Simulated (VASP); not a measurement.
# Al2InAs3 (I-4m2) in VASP: a series of runs, part 3 of 3

VASP 6.6.1. Earlier steps stand in the parts before.

## Step 5: Single point, PBE

This run uses another cell than the first one, of 25.35 Å³/atom.

File INCAR:

```
SYSTEM = Al2InAs3
PREC = Accurate ; ENCUT = 520
EDIFF = 1E-6 ; ISMEAR = 0
SIGMA = 0.02 ; LREAL = .False.
LASPH = .True. ; NELM = 60
ALGO = Normal ; ISIF = 2
LWAVE = .False. ; LCHARG = .False.
GGA = PE ; NBANDS = 26
```

File KPOINTS:

```
regular mesh
0
Gamma
  10 10 10
  0 0 0
```

File POSCAR:

```
Al2InAs3
1.0
   -2.0750725304      2.0750725304      8.8307481011
    2.0750725304     -2.0750725304      8.8307481011
    2.0750725304      2.0750725304     -8.8307481011
Al In As
2 1 3
Direct
    0.8293352838      0.8293352838      0.0000000000
    0.1706647162      0.1706647162      0.0000000000
    0.5000000000      0.5000000000      0.0000000000
    0.4073036346      0.9073036346      0.5000000000
    0.0926963654      0.5926963654      0.5000000000
    0.7500000000      0.2500000000      0.5000000000
```

Potentials or basis: VASP PAW PBE potentials, release 64 (Al, In_d, As).

Launch:

```console
> cat potpaw_PBE.64/Al/POTCAR potpaw_PBE.64/In_d/POTCAR potpaw_PBE.64/As/POTCAR > POTCAR
> mpirun -np 1 vasp_std > vasp.out
```

OUTCAR:

```text
SYSTEM = Al2InAs3
   PREC = Accurate
   ENCUT = 520
   EDIFF = 1E-6
   ISMEAR = 0
   LREAL = .False.
   LASPH = .True.
   NELM = 60
   ISIF = 2
   GGA = PE

 ion  position               nearest neighbor table
   1  0.829  0.829  0.000-   4 2.49   4 2.49   6 2.50   6 2.50
   2  0.171  0.171  0.000-   5 2.49   5 2.49   6 2.50   6 2.50
   3  0.500  0.500  0.000-   5 2.64   4 2.64   5 2.64   4 2.64
   4  0.407  0.907  0.500-   1 2.49   1 2.49   3 2.64   3 2.64
   5  0.093  0.593  0.500-   2 2.49   2 2.49   3 2.64   3 2.64
   6  0.750  0.250  0.500-   1 2.50   2 2.50   1 2.50   2 2.50

  LATTYP: Found a body centered tetragonal cell.
 ALAT       =     4.1501450608
 C/A-ratio  =     4.2556334642

  Lattice vectors:

 A1 = (  -2.0750725304,   2.0750725304,   8.8307481011)
 A2 = (   2.0750725304,  -2.0750725304,   8.8307481011)
 A3 = (   2.0750725304,   2.0750725304,  -8.8307481011)

Analysis of symmetry for initial positions (statically):
=====================================================================
 Subroutine PRICEL returns:
 Original cell was already a primitive cell.

 Routine SETGRP: Setting up the symmetry group for a
 body centered tetragonal supercell.
[... 173 lines left out ...]

  energy without entropy =      -26.40764067  energy(sigma->0) =      -26.40764067

 E-fermi :   3.9217     XC(G=0):  -8.9053

 val. band max:        3.8187301327   @ k =   0.0000   0.0000   0.0000
 cond. band min:       4.6610358968   @ k =   0.0000   0.0000   0.0000
 fundamental gap:      0.8423057641
 Fermi energy:         3.9216859609

 k-point     1 :       0.0000    0.0000    0.0000
  band No.  band energies     occupation
      1     -10.4133      2.00000
      2     -10.2735      2.00000
      3     -10.2735      2.00000
      4     -10.2110      2.00000
      5     -10.2038      2.00000
      6      -7.8662      2.00000
[... 685 lines left out ...]
     25       9.6594      0.00000
     26      10.1549      0.00000

 [... further k-points ...]
[... 5 lines left out ...]
  --------------------------------------------------------------------------------------
  -------------------------------------------------------------------------------------
  Total        0.0983138      0.0983138      0.0967548      0.0000000      0.0000000      0.0000000
  in kB        1.0356218      1.0356218      1.0191991      0.0000000      0.0000000      0.0000000
  external PRESSURE =       1.0301475 kB  Pullay stress =       0.0000000 kB

 VOLUME and BASIS-vectors are now :
 -----------------------------------------------------------------------------
  energy-cutoff  :      520.00
  volume of cell :      152.10
      direct lattice vectors                 reciprocal lattice vectors
    -2.075072530  2.075072530  8.830748101     0.000000000  0.240955433  0.056620345
     2.075072530 -2.075072530  8.830748101     0.240955433  0.000000000  0.056620345
     2.075072530  2.075072530 -8.830748101     0.240955433  0.240955433  0.000000000

 POSITION                                       TOTAL-FORCE (eV/Angst)
 -----------------------------------------------------------------------------------
      0.00000      0.00000     14.64730        -0.000000     -0.000000     -0.001837
      0.00000      0.00000      3.01419        -0.000000     -0.000000      0.001837
      0.00000      0.00000      8.83075         0.000000     -0.000000      0.000000
      2.07507      0.00000      7.19359        -0.000000      0.000000      0.002627
      2.07507      0.00000      1.63716        -0.000000      0.000000     -0.002627
      0.00000      2.07507      4.41537         0.000000     -0.000000      0.000000
 -----------------------------------------------------------------------------------
    total drift:                               -0.000000      0.000000      0.000000

  FREE ENERGIE OF THE ION-ELECTRON SYSTEM (eV)
  ---------------------------------------------------
  free  energy   TOTEN  =       -26.4076406702 eV

  energy  without entropy=      -26.4076406702  energy(sigma->0) =      -26.40764067
```

OSZICAR:

```text
N       E                     dE             d eps       ncg     rms          rms(c)
DAV:   1     0.209796204928E+03    0.20980E+03   -0.13795E+04  5304   0.120E+03
DAV:   2    -0.453348334793E+01   -0.21433E+03   -0.20141E+03  5698   0.268E+02
DAV:   3    -0.262734903475E+02   -0.21740E+02   -0.21322E+02  6790   0.908E+01
DAV:   4    -0.271003810374E+02   -0.82689E+00   -0.82355E+00  6464   0.189E+01
DAV:   5    -0.271325142380E+02   -0.32133E-01   -0.32121E-01  8306   0.378E+00    0.626E+00
DAV:   6    -0.264816194455E+02    0.65089E+00   -0.10033E+00  8128   0.107E+01    0.381E+00
DAV:   7    -0.264064613536E+02    0.75158E-01   -0.54540E-01  7500   0.400E+00    0.983E-01
DAV:   8    -0.264049552474E+02    0.15061E-02   -0.42771E-02  6896   0.184E+00    0.657E-01
DAV:   9    -0.264069158560E+02   -0.19606E-02   -0.47732E-03  6260   0.452E-01    0.188E-01
DAV:  10    -0.264074628580E+02   -0.54700E-03   -0.52314E-04  7394   0.123E-01    0.128E-01
DAV:  11    -0.264076274393E+02   -0.16458E-03   -0.19494E-04  6304   0.978E-02    0.493E-02
DAV:  12    -0.264076381740E+02   -0.10735E-04   -0.21232E-05  7794   0.437E-02    0.277E-02
DAV:  13    -0.264076408462E+02   -0.26722E-05   -0.78299E-06  6172   0.188E-02    0.346E-03
DAV:  14    -0.264076406702E+02    0.17604E-06   -0.13067E-06  4992   0.647E-03
   1 F= -.26407641E+02 E0= -.26407641E+02  d E =-.699486E-16
```

Wall time 18 min (1 thread of AMD EPYC 9R45 (Zen 5), shared host); peak memory 0.91 GiB.

Results:

| Quantity | Value |
| --- | --- |
| Free energy | -26.4076 eV |
| Pressure | 0.1 GPa |
| Band gap on the k mesh | 0.84 eV |

Forces on the atoms (eV/Å):
```
Al   0.000  0.000 -0.002
Al   0.000  0.000  0.002
In   0.000  0.000  0.000
As   0.000  0.000  0.003
As   0.000  0.000 -0.003
As   0.000  0.000  0.000
```

Levels at points of the mesh, in eV from the valence-band top:
| k point | band 13 | band 14 | band 15 | band 16 | band 17 | band 18 | band 19 | band 20 | band 21 | band 22 |
| --- | --- | --- | --- | --- | --- | --- | --- | --- | --- | --- |
| (0.00, 0.00, 0.00) | -1.64 | -1.64 | -0.19 | 0.00 | 0.00 | 0.84 | 1.68 | 2.09 | 2.66 | 3.11 |
| (0.50, 0.00, 0.00) | -2.24 | -1.21 | -1.18 | -0.90 | -0.47 | 1.47 | 2.61 | 2.82 | 4.20 | 4.55 |
| (0.50, 0.50, 0.00) | -2.76 | -2.63 | -2.61 | -2.16 | -2.15 | 1.48 | 2.00 | 3.05 | 3.15 | 3.78 |
| (0.50, 0.50, 0.50) | -2.09 | -1.03 | -1.03 | -0.55 | -0.55 | 1.47 | 2.08 | 2.79 | 3.02 | 3.07 |

Caveat: spin-orbit coupling is left out, which moves the levels of the heavy elements. A k mesh can miss the band edges.

## Step 6: Relaxation of cell and atoms, PBE

This run uses another cell than the first one, of 25.30 Å³/atom.

File INCAR:

```
SYSTEM = Al2InAs3
ALGO = Normal
EDIFF = 1E-6
EDIFFG = -0.01
ENCUT = 600
GGA = PE
IBRION = 2
ISIF = 3
ISMEAR = 0
LASPH = .True.
LCHARG = .False.
LREAL = .False.
LWAVE = .False.
NELM = 100
NSW = 100
PREC = Accurate
SIGMA = 0.02
```

File KPOINTS:

```
k-points
0
Gamma
  10 10 10
  0 0 0
```

File POSCAR:

```
Al2InAs3
1.0
   -2.0753398247      2.0753398247      8.8125309494
    2.0753398247     -2.0753398247      8.8125309494
    2.0753398247      2.0753398247     -8.8125309494
Al In As
2 1 3
Direct
    0.8293413649      0.8293413649      0.0000000000
    0.1706586351      0.1706586351      0.0000000000
    0.5000000000      0.5000000000      0.0000000000
    0.4073136538      0.9073136538      0.5000000000
    0.0926863462      0.5926863462      0.5000000000
    0.7500000000      0.2500000000      0.5000000000
```

Potentials or basis: VASP PAW PBE potentials, release 64 (Al, In_d, As).

Launch:

```console
> cat potpaw_PBE.64/Al/POTCAR potpaw_PBE.64/In_d/POTCAR potpaw_PBE.64/As/POTCAR > POTCAR
> mpirun -np 1 vasp_std > vasp.out
```

OUTCAR:

```text
SYSTEM = Al2InAs3
   EDIFF = 1E-6
   EDIFFG = -0.01
   ENCUT = 600
   GGA = PE
   IBRION = 2
   ISIF = 3
   ISMEAR = 0
   LASPH = .True.
   LREAL = .False.
   NELM = 100
   NSW = 100
   PREC = Accurate

 ion  position               nearest neighbor table
   1  0.829  0.829  0.000-   4 2.49   4 2.49   6 2.50   6 2.50
   2  0.171  0.171  0.000-   5 2.49   5 2.49   6 2.50   6 2.50
   3  0.500  0.500  0.000-   5 2.64   4 2.64   5 2.64   4 2.64
   4  0.407  0.907  0.500-   1 2.49   1 2.49   3 2.64   3 2.64
   5  0.093  0.593  0.500-   2 2.49   2 2.49   3 2.64   3 2.64
   6  0.750  0.250  0.500-   2 2.50   1 2.50   1 2.50   2 2.50

  LATTYP: Found a body centered tetragonal cell.
 ALAT       =     4.1506796494
 C/A-ratio  =     4.2463074454

  Lattice vectors:

 A1 = (  -2.0753398247,   2.0753398247,   8.8125309494)
 A2 = (   2.0753398247,  -2.0753398247,   8.8125309494)
[... 268 lines left out ...]
 Free energy of the ion-electron system (eV)
  ---------------------------------------------------
  ext. energy  EPLUGINS =         0.00000000
  ---------------------------------------------------
  free energy    TOTEN  =       -26.40781431 eV

  energy without entropy =      -26.40781431  energy(sigma->0) =      -26.40781431

 E-fermi :   3.8880     XC(G=0):  -8.8972

 val. band max:        3.7996102092   @ k =   0.0000   0.0000   0.0000
 cond. band min:       4.6324003238   @ k =   0.0000   0.0000   0.0000
 fundamental gap:      0.8327901146
 Fermi energy:         3.8879774359

 k-point     1 :       0.0000    0.0000    0.0000
  band No.  band energies     occupation
      1     -10.4242      2.00000
      2     -10.2857      2.00000
      3     -10.2857      2.00000
      4     -10.2235      2.00000
      5     -10.2159      2.00000
      6      -7.8721      2.00000
[... 565 lines left out ...]
     20       7.1232      0.00000
     21       7.5538      0.00000

 [... further k-points ...]
[... 5 lines left out ...]
  --------------------------------------------------------------------------------------
  -------------------------------------------------------------------------------------
  Total       -0.0167133     -0.0167133      0.0487475      0.0000000      0.0000000      0.0000000
  in kB       -0.1757194     -0.1757194      0.5125179      0.0000000      0.0000000      0.0000000
  external PRESSURE =       0.0536930 kB  Pullay stress =       0.0000000 kB
[... 21 lines left out ...]
  FREE ENERGIE OF THE ION-ELECTRON SYSTEM (eV)
  ---------------------------------------------------
  free  energy   TOTEN  =       -26.4078143060 eV

  energy  without entropy=      -26.4078143060  energy(sigma->0) =      -26.40781431

 reached required accuracy - stopping structural energy minimisation
```

OSZICAR:

```text
N       E                     dE             d eps       ncg     rms          rms(c)
DAV:   1     0.226761423085E+03    0.22676E+03   -0.15195E+04  4284   0.164E+03
DAV:   2     0.137370818110E+00   -0.22662E+03   -0.21916E+03  4550   0.331E+02
[... 23 lines left out ...]
   2 F= -.26407765E+02 E0= -.26407765E+02  d E =-.352406E-03
       N       E                     dE             d eps       ncg     rms          rms(c)
DAV:   1    -0.264081293387E+02   -0.36461E-03   -0.86488E-03  5945   0.137E+00    0.115E-01
DAV:   2    -0.264078609945E+02    0.26834E-03   -0.65804E-04  5930   0.464E-01    0.429E-02
DAV:   3    -0.264078138097E+02    0.47185E-04   -0.18042E-04  6021   0.202E-01    0.260E-02
DAV:   4    -0.264078143060E+02   -0.49635E-06   -0.59811E-06  4665   0.214E-02
   3 F= -.26407814E+02 E0= -.26407814E+02  d E =-.401822E-03
```

It took 1.7 h on 1 thread of Oxide Virtual Turin-like, shared host; peak memory 1.3 GiB.

Results:

```yaml
Free_energy: -26.4078 eV
Relaxed_volume: 25.40 Å³/atom
Relaxed_cell: a = 9.303 Å, b = 9.303 Å, c = 9.303 Å, α = 154.19°, β = 154.19°, γ = 36.82°
Space_group_after_relaxing_to_0.1_Å: I-4m2 (No. 119)
Energy_gained_by_relaxing: 0.1 meV/atom
Ionic_steps: 3
Pressure_after_relaxing: 0.0 GPa
Band_gap_on_the_k_mesh: 0.83 eV
```

Step by step:
```
step  energy change (eV)  largest force (eV/Å)  pressure (GPa)  volume (Å³)
   1              0.0000                0.0025            0.22       151.82
   2             -0.0004                0.0018           -0.08       152.59
   3             -0.0004                0.0018            0.01       152.39
```

Final structure:
```
Al In As
1.0
    -2.07752    2.07752    8.82678
     2.07752   -2.07752    8.82678
     2.07752    2.07752   -8.82678
Al In As
2 1 3
Direct
  0.82934 0.82934 0.00000
  0.17066 0.17066 0.00000
  0.50000 0.50000 0.00000
  0.40731 0.90731 0.50000
  0.09269 0.59269 0.50000
  0.75000 0.25000 0.50000
```

Caveat: spin-orbit coupling is left out, which moves the levels of the heavy elements.

## Step 7: Overview

| task | cell | k mesh | cutoff (eV) | smearing | gap on the mesh (eV) | pressure (GPa) | relaxed volume (Å³/atom) | largest force (eV/Å) |
| --- | --- | --- | --- | --- | --- | --- | --- | --- |
| single point | a = 8.779 Å, angles 154.2, 154.2, 36.9°, 6 atoms, atomic positions A | 6 × 6 × 6 | 520 | gaussian 0.1 eV | 1.19 | 16.5 | - | 2.33 |
| single point | a = 9.288 Å, angles 154.2, 154.2, 36.8°, 6 atoms, atomic positions B | 6 × 6 × 6 | 520 | gaussian 0.1 eV | 0.86 | 0.2 | - | - |
| relaxation of cell and atoms | relaxed from a = 8.779 Å, angles 154.2, 154.2, 36.9°, 6 atoms, atomic positions A | 6 × 6 × 6 | 600 | gaussian 0.1 eV | 0.84 | 0.0 | 25.38 | 0.01 |
| single point | a = 9.306 Å, angles 154.2, 154.2, 36.8°, 6 atoms, atomic positions B | 10 × 10 × 10 | 520 | gaussian 0.02 eV | 0.84 | 0.1 | - | - |
| relaxation of cell and atoms | relaxed from a = 9.288 Å, angles 154.2, 154.2, 36.8°, 6 atoms, atomic positions B | 10 × 10 × 10 | 600 | gaussian 0.02 eV | 0.83 | 0.0 | 25.40 | - |

Alike in all rows: level PBE; potentials or basis VASP PAW PBE potentials, release 64 (Al, In_d, As); no spin polarisation.

Caveats: spin-orbit coupling is left out, which moves the levels of the heavy elements; the cell stands under pressure (at least some runs); forces of over 1 eV/Å act on the atoms, so gaps and moduli don't describe the material at rest (at least some runs); the volume moved by over 15 % at a fixed basis, so the end points are rough (at least some runs).

Total energies depend on the potentials used, so only differences within one code and one set of settings carry meaning.
